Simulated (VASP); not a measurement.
Here is a VASP 6.6.1 calculation.

Contents of INCAR:

```
SYSTEM = GaCuSe2
PREC = Accurate
ENCUT = 600
EDIFF = 1E-6
ISMEAR = -1
SIGMA = 0.02
LREAL = .False.
LASPH = .True.
NELM = 120
ALGO = Normal
ISIF = 2
LWAVE = .False.
LCHARG = .True.
GGA = PE
LELF = .True.
LVHAR = .True.
NBANDS = 26
GGA_COMPAT = .False.
```

The input KPOINTS:

```
regular mesh
0
Gamma
  6 6 4
  0 0 0
```

The input POSCAR:

```
GaCuSe2
1.0
    3.9307082772      0.0000000000      0.0000000000
    0.0000000000      3.9307082772      0.0000000000
    0.0000000000      0.0000000000      5.6421460618
Cu Se Ga
1 2 1
Direct
    0.0000000000      0.0000000000      0.0000000000
    0.0000000000      0.5000000000      0.2427767847
    0.5000000000      0.0000000000      0.7572232153
    0.5000000000      0.5000000000      0.5000000000
```

Potentials or basis: VASP PAW PBE potentials, release 64 (Cu, Se, Ga_d).

Launch:

```console
$ cat potpaw_PBE.64/Cu/POTCAR potpaw_PBE.64/Se/POTCAR potpaw_PBE.64/Ga_d/POTCAR > POTCAR
$ mpirun -np 1 vasp_std > vasp.out
```

Problem. Predict the band gap on the k mesh.

Solution. Zero (filled and empty bands touch).

Problem. Predict the largest force.

Solution. 0.155 eV/Å.

Problem. Predict the pressure.

Solution. 2.8 GPa.

Forces in eV/Å, atoms in the order of the input:
```
Cu   0.000  0.000  0.000
Se   0.000  0.000 -0.155
Se   0.000  0.000  0.155
Ga   0.000  0.000  0.000
```

Caveat: semilocal functionals underestimate gaps, and a narrow one can read as zero. With open d or f shells a metallic result of PBE can be an artefact of self-interaction; +U or a hybrid may open a gap.

Timing: the PBE single point behind this (4 atoms in its input) needed 1.9 min (wall time) on one MPI rank of Intel Xeon 8259CL. The host was shared with other jobs, which can slow a run.
